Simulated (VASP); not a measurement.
# CsSnI3 (P4/mmm) in VASP: single point with PBE

Aim: the single point of CsSnI3 with PBE.

Program: VASP 6.6.1. These are calculated values, not measurements. Logs are shortened: lines on timing, memory, paths and dates and some standing lists are left out, and cuts for length are marked.

## 1. The cell of the first run

Symmetry: P4/mmm, No. 123, tetragonal system. Conventional cell: a = 6.206 Å, b = 6.206 Å, c = 6.702 Å, α = 90.00°, β = 90.00°, γ = 90.00°. Within 5.8 Å of Cs (site symmetry 4/mmm) lie 12 I at 4.39 to 4.57 Å and 8 Sn at 5.52 Å. Sn (site symmetry 4/mmm) has 6 I at 3.10 to 3.35 Å within 4.1 Å. Within 4.1 Å of I (site symmetry mmm) lie 2 Sn at 3.10 Å. Within 4.6 Å of I (site symmetry 4/mmm) lie 2 Sn at 3.35 Å and 4 Cs at 4.39 Å and 8 I at 4.57 Å.

## 2. Single point, PBE (strain +0.000 along x and y, +0.080 along z)

INCAR reads:

```
PREC = Accurate ; ENCUT = 520
EDIFF = 1E-6 ; ISMEAR = 0
SIGMA = 0.03 ; LREAL = False
LASPH = True ; NELM = 60
ALGO = Normal ; ISIF = 2
LWAVE = False ; LCHARG = False
GGA = PE ; NBANDS = 30
```

KPOINTS reads:

```
Automatic mesh
0
Gamma
  6 6 6
```

POSCAR reads:

```
CsSnI3
1.0
    6.2057000000      0.0000000000      0.0000000000
    0.0000000000      6.2057000000      0.0000000000
    0.0000000000      0.0000000000      6.7021560000
Cs Sn I
1 1 3
Direct
    0.0000000000      0.0000000000      0.0000000000
    0.5000000000      0.5000000000      0.5000000000
    0.0000000000      0.5000000000      0.5000000000
    0.5000000000      0.0000000000      0.5000000000
    0.5000000000      0.5000000000      0.0000000000
```

Potentials or basis: VASP PAW PBE potentials, release 64 (Cs_sv, Sn_d, I).

Started as:

```bash
> cat potpaw_PBE.64/Cs_sv/POTCAR potpaw_PBE.64/Sn_d/POTCAR potpaw_PBE.64/I/POTCAR > POTCAR
> mpirun -np 1 vasp_std > vasp.out
```

OUTCAR:

```text
PREC = Accurate
   ENCUT = 520
   EDIFF = 1E-6
   ISMEAR = 0
   LREAL = False
   LASPH = True
   NELM = 60
   ISIF = 2
   GGA = PE

 ion  position               nearest neighbor table
   1  0.000  0.000  0.000-
   2  0.500  0.500  0.500-   3 3.10   4 3.10   4 3.10   3 3.10   5 3.35   5 3.35
   3  0.000  0.500  0.500-   2 3.10   2 3.10
   4  0.500  0.000  0.500-   2 3.10   2 3.10
   5  0.500  0.500  0.000-   2 3.35   2 3.35

  LATTYP: Found a simple tetragonal cell.
 ALAT       =     6.2057000000
 C/A-ratio  =     1.0800000000

  Lattice vectors:

 A1 = (   6.2057000000,   0.0000000000,   0.0000000000)
 A2 = (   0.0000000000,   6.2057000000,   0.0000000000)
 A3 = (   0.0000000000,   0.0000000000,   6.7021560000)

Analysis of symmetry for initial positions (statically):
=====================================================================
 Subroutine PRICEL returns:
 Original cell was already a primitive cell.

 Routine SETGRP: Setting up the symmetry group for a
 simple tetragonal supercell.

 Subroutine GETGRP returns: Found 16 space group operations
 (whereof 16 operations were pure point group operations)
 out of a pool of 16 trial point group operations.

The static configuration has the point symmetry D_4h.

Analysis of symmetry for dynamics (positions and initial velocities):
=====================================================================
 Subroutine PRICEL returns:
 Original cell was already a primitive cell.

 Routine SETGRP: Setting up the symmetry group for a
 simple tetragonal supercell.

 Subroutine GETGRP returns: Found 16 space group operations
 (whereof 16 operations were pure point group operations)
 out of a pool of 16 trial point group operations.

The dynamic configuration has the point symmetry D_4h.

 Subroutine INISYM returns: Found 16 space group operations
 (whereof 16 operations are pure point group operations),
 and found     1 'primitive' translations

----------------------------------------------------------------------------------------

                                     Primitive cell

  volume of cell :     258.1048

  direct lattice vectors                    reciprocal lattice vectors
     6.205700000  0.000000000  0.000000000     0.161142176  0.000000000  0.000000000
     0.000000000  6.205700000  0.000000000     0.000000000  0.161142176  0.000000000
     0.000000000  0.000000000  6.702156000     0.000000000  0.000000000  0.149205718

  length of vectors
     6.205700000  6.205700000  6.702156000     0.161142176  0.161142176  0.149205718

  position of ions in fractional coordinates (direct lattice)
     0.000000000  0.000000000  0.000000000
     0.500000000  0.500000000  0.500000000
     0.000000000  0.500000000  0.500000000
     0.500000000  0.000000000  0.500000000
     0.500000000  0.500000000  0.000000000

  ion indices of the primitive-cell ions
   primitive index   ion index
                 1           1
                 2           2
                 3           3
                 4           4
                 5           5

----------------------------------------------------------------------------------------

 KPOINTS: Automatic mesh

Automatic generation of k-mesh.
 Grid dimensions read from file:
 generate k-points for:    6    6    6

 Generating k-lattice:

  Cartesian coordinates                     Fractional coordinates (reciprocal lattice)
     0.026857029  0.000000000  0.000000000     0.166666667  0.000000000  0.000000000
     0.000000000  0.026857029  0.000000000     0.000000000  0.166666667  0.000000000
     0.000000000  0.000000000  0.024867620     0.000000000  0.000000000  0.166666667

  Length of vectors
     0.026857029  0.026857029  0.024867620

  Shift w.r.t. Gamma in fractional coordinates (k-lattice)
     0.000000000  0.000000000  0.000000000

 Subroutine IBZKPT returns following result:
 ===========================================

 Found     40 irreducible k-points:

 Following reciprocal coordinates:
            Coordinates               Weight
  0.000000  0.000000  0.000000      1.000000
  0.166667  0.000000  0.000000      4.000000
  0.333333  0.000000  0.000000      4.000000
  0.500000  0.000000  0.000000      2.000000
  0.166667  0.166667  0.000000      4.000000
  0.333333  0.166667  0.000000      8.000000
[... 16 lines left out ...]
  0.333333  0.000000  0.333333      8.000000
  0.500000  0.000000  0.333333      4.000000
 [... further k-points ...]
   k-points           NKPTS =     40   k-points in BZ     NKDIM =     40   number of bands    NBANDS=     30
   number of dos      NEDOS =    301   number of ions     NIONS =      5
   total plane-waves  NPLWV = 115200
   dimension x,y,z NGX =    48 NGY =   48 NGZ =   50
   dimension x,y,z NGXF=    96 NGYF=   96 NGZF=  100
   ions per type =               1   1   3
   NGX,Y,Z   is equivalent  to a cutoff of  12.86, 12.86, 12.40 a.u.
   NGXF,Y,Z  is equivalent  to a cutoff of  25.72, 25.72, 24.80 a.u.
 SYSTEM =  unknown system
   PREC   = accura    normal or accurate (medium, high low for compatibility)
   ISTART =      0    job   : 0-new  1-cont  2-samecut
   ICHARG =      2    charge: 1-file 2-atom 10-const
   ISPIN  =      1    spin polarized calculation?
   LNONCOLLINEAR =      F non collinear calculations
   LSORBIT =      F    spin-orbit coupling
   LASPH  =      T    aspherical Exc in radial PAW
   ENCUT  =  520.0 eV  38.22 Ry    6.18 a.u.  11.54 11.54 12.46*2*pi/ulx,y,z
   NELM   =     60;   NELMIN=  2; NELMDL= -5     # of ELM steps
   EDIFF  = 0.1E-05   stopping-criterion for ELM
   LREAL  =      F    real-space projection
   EDIFFG = 0.1E-04   stopping-criterion for IOM
   NSW    =      0    number of steps for IOM
   IBRION =     -1    ionic relax: 0-MD 1-quasi-New 2-CG
   NFREE  =      0    steps in history (QN), initial steepest desc. (CG)
   ISIF   =      2    stress and relaxation
   ISYM   =      2    0-nonsym 1-usesym 2-fastsym
   POTIM  = 0.5000    time-step for ionic-motion
   TEBEG  =    0.0;   TEEND  =   0.0 temperature during run
   PSTRESS=    0.0 pullay stress
   NELECT =      44.0000    total number of electrons
   NUPDOWN=      -1.0000    fix difference up-down
   EMIN   =  10.00;   EMAX   =-10.00  energy-range for DOS
   EFERMI =   0.00;   METHOD = LEGACY
   ISMEAR =     0;   SIGMA  =   0.03  broadening in eV -4-tet -1-fermi 0-gaus
   EFERMI_NEDOS =   21; number of points for ismear=-14 and -15
   IALGO  =     38    algorithm
   IMIX   =      4    mixing-type and parameters
     AMIX     =   0.40;   BMIX     =  1.00
     AMIX_MAG =   1.60;   BMIX_MAG =  1.00
  volume/ion in A,a.u.               =      51.62       348.36
  Fermi-wavevector in a.u.,A,eV,Ry     =   0.907738  1.715375 11.211033  0.823988
  Thomas-Fermi vector in A             =   2.031581
   LORBIT       =      0    0 simple, 1 ext, 2 COOP (PROOUT), +10 PAW based schemes
   GGA     = PE    functional components
   LHFCALC =     F    Hartree Fock is set to
   AEXX    =    0.0000 exact exchange contribution
   IVDW    =     0    specifies the selected vdW correction
   LEPSILON=     F    determine dielectric tensor
   LRPA    =     F    only Hartree local field effects (RPA)
 non-spin polarized calculation
 Gauss-broadening in eV      SIGMA  =   0.03
  energy-cutoff  :      520.00
  volume of cell :      258.10
 maximum number of plane-waves:      6997
 NGX is ok and might be reduce to    48
   NGX = 23   NGY = 23   NGZ = 25

 number of electron      43.9999998 magnetization

 Free energy of the ion-electron system (eV)
  ---------------------------------------------------
  ext. energy  EPLUGINS =         0.00000000
  ---------------------------------------------------
  free energy    TOTEN  =       -13.93798851 eV

  energy without entropy =      -13.93798851  energy(sigma->0) =      -13.93798851

 E-fermi :   2.1893     XC(G=0):  -7.2096

 val. band max:        2.0541296667   @ k =   0.5000   0.5000   0.5000
 cond. band min:       2.3611701514   @ k =   0.5000   0.5000   0.5000
 fundamental gap:      0.3070404847
 Fermi energy:         2.1892981896

 k-point     1 :       0.0000    0.0000    0.0000
  band No.  band energies     occupation
      1     -20.0385      2.00000
      2     -19.9118      2.00000
      3     -19.8969      2.00000
      4     -19.8969      2.00000
      5     -19.8940      2.00000
      6     -19.8742      2.00000
[... 22 lines left out ...]
     29       6.0385      0.00000
     30       7.0283      0.00000

 k-point     2 :       0.1667    0.0000    0.0000
  band No.  band energies     occupation
      1     -20.0384      2.00000
      2     -19.9117      2.00000
      3     -19.8970      2.00000
      4     -19.8969      2.00000
      5     -19.8937      2.00000
      6     -19.8742      2.00000
[... 22 lines left out ...]
     29       6.1821      0.00000
     30       6.2424      0.00000

 k-point     3 :       0.3333    0.0000    0.0000
  band No.  band energies     occupation
      1     -20.0383      2.00000
      2     -19.9115      2.00000
      3     -19.8970      2.00000
      4     -19.8969      2.00000
      5     -19.8931      2.00000
      6     -19.8743      2.00000
[... 22 lines left out ...]
     29       6.5957      0.00000
     30       6.7946      0.00000

 k-point     4 :       0.5000    0.0000    0.0000
  band No.  band energies     occupation
      1     -20.0382      2.00000
      2     -19.9114      2.00000
      3     -19.8971      2.00000
      4     -19.8969      2.00000
      5     -19.8929      2.00000
      6     -19.8743      2.00000
[... 616 lines left out ...]
     29       6.6474      0.00000
     30       6.8900      0.00000

 k-point    23 :       0.3333    0.0000    0.3333
  band No.  band energies     occupation
      1     -20.0382      2.00000
      2     -19.9112      2.00000
      3     -19.8971      2.00000
      4     -19.8970      2.00000
      5     -19.8931      2.00000
      6     -19.8743      2.00000
[... 22 lines left out ...]
     29       6.9249      0.00000
     30       7.1164      0.00000

 k-point    24 :       0.5000    0.0000    0.3333
  band No.  band energies     occupation
      1     -20.0381      2.00000
      2     -19.9112      2.00000
      3     -19.8971      2.00000
      4     -19.8970      2.00000
      5     -19.8929      2.00000
      6     -19.8743      2.00000
[... 22 lines left out ...]
     29       7.0613      0.00000
     30       7.3430      0.00000

 [... further k-points ...]

------------------------ aborting loop because EDIFF is reached ----------------------------------------

  FORCE on cell =-STRESS in cart. coord.  units (eV):
  Direction    XX          YY          ZZ          XY          YZ          ZX
  --------------------------------------------------------------------------------------
  -------------------------------------------------------------------------------------
  Total        0.3620994      0.3620994     -2.4614544      0.0000000      0.0000000      0.0000000
  in kB        2.2477206      2.2477206    -15.2793998      0.0000000      0.0000000      0.0000000
  external PRESSURE =      -3.5946529 kB  Pullay stress =       0.0000000 kB

 VOLUME and BASIS-vectors are now :
 -----------------------------------------------------------------------------
  energy-cutoff  :      520.00
  volume of cell :      258.10
      direct lattice vectors                 reciprocal lattice vectors
     6.205700000  0.000000000  0.000000000     0.161142176  0.000000000  0.000000000
     0.000000000  6.205700000  0.000000000     0.000000000  0.161142176  0.000000000
     0.000000000  0.000000000  6.702156000     0.000000000  0.000000000  0.149205718

 POSITION                                       TOTAL-FORCE (eV/Angst)
 -----------------------------------------------------------------------------------
      0.00000      0.00000      0.00000         0.000000      0.000000      0.000000
      3.10285      3.10285      3.35108         0.000000      0.000000      0.000000
      0.00000      3.10285      3.35108         0.000000      0.000000      0.000000
      3.10285      0.00000      3.35108         0.000000      0.000000      0.000000
      3.10285      3.10285      0.00000         0.000000      0.000000      0.000000
 -----------------------------------------------------------------------------------
    total drift:                                0.000000     -0.000000     -0.000000

  FREE ENERGIE OF THE ION-ELECTRON SYSTEM (eV)
  ---------------------------------------------------
  free  energy   TOTEN  =       -13.9379885074 eV

  energy  without entropy=      -13.9379885074  energy(sigma->0) =      -13.93798851
```

Run time: 4.8 min. Hardware: 1 thread of Intel Xeon Platinum 8488C (Sapphire Rapids), shared host; peak memory 0.52 GiB.

Results:

| Quantity | Value |
| --- | --- |
| Free energy | -13.9380 eV |
| Pressure | -0.4 GPa |
| Band gap on the k mesh | 0.31 eV |

Stress tensor (GPa, compression positive):
```
 0.22  0.00  0.00
 0.00  0.22  0.00
 0.00  0.00 -1.53
```

Levels at points of the mesh, in eV from the valence-band top:
| k point | band 19 | band 20 | band 21 | band 22 | band 23 | band 24 | band 25 | band 26 |
| --- | --- | --- | --- | --- | --- | --- | --- | --- |
| (0.00, 0.00, 0.00) | -1.91 | -1.83 | -1.83 | -1.78 | 2.43 | 3.43 | 3.59 | 3.67 |
| (0.50, 0.00, 0.00) | -2.08 | -1.93 | -1.89 | -1.23 | 1.32 | 3.35 | 3.95 | 4.16 |
| (0.50, 0.50, 0.00) | -2.15 | -2.15 | -1.35 | -0.42 | 0.95 | 0.95 | 3.04 | 4.40 |
| (0.00, 0.00, 0.50) | -2.04 | -1.90 | -1.90 | -1.64 | 1.24 | 3.66 | 4.15 | 4.24 |
| (0.50, 0.00, 0.50) | -2.15 | -2.11 | -1.50 | -0.81 | 0.84 | 1.15 | 4.38 | 4.40 |
| (0.50, 0.50, 0.50) | -1.48 | -1.48 | -1.35 | 0.00 | 0.31 | 0.70 | 0.70 | 3.30 |

Caveat: the cell differs from its parent crystal (strain +0.000 along x and y, +0.080 along z); semilocal functionals underestimate gaps, and a narrow one can read as zero; spin-orbit coupling is left out, which moves the levels of the heavy elements. A k mesh can miss the band edges.
